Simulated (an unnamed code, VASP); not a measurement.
**Co in VASP and in the unnamed code**

```xyz
2
Lattice="0.0000 2.4634 2.4634 2.4634 0.0000 2.4634 2.4634 2.4634 0.0000" Properties=species:S:1:pos:R:3 pbc="T T T"
Co    0.6159    0.6159    0.6159
Co    4.3110    4.3110    4.3110
```

Alike in both runs: task relaxation of cell and atoms; functional LDA; k mesh 11 × 11 × 11; occupations fermi-dirac, width 0.1 eV; no spin polarisation.

|  | VASP | unnamed code |
| --- | --- | --- |
| version | VASP 6.6.1 | unnamed code |
| potentials or method | VASP PAW LDA potentials, release 64 (Co_sv), cutoff 600 eV | plane waves (420 eV) with PAW, scalar-relativistic |
| valence electrons in the cell | 34 | 34 |

The unnamed code gave:

```
relaxed volume (Å³/atom)                                     : 13.77
relaxed cell length with the largest relative difference (Å) : 3.390
```

Question: What did VASP give for the same quantities?

Answer: Relaxed volume (Å³/atom): 13.63; relaxed cell length with the largest relative difference (Å): 3.378.

LDA's correlation is that of Perdew and Zunger in VASP and of Perdew and Wang (1992) in the unnamed code.

Time and hardware:

- unnamed code: 6.4 s of wall time on 2 threads of an Arm Neoverse V2, started by `dft run input.yaml --threads 2 --pin off --max-ram 5120MiB --backend cpu --events-out ev --progress --plain --runs-dir out`.

Each time is that of a single run on a shared host, so it is rough. The unnamed code's time covers its whole relaxation, of 7 steps. The unnamed code was a development build.
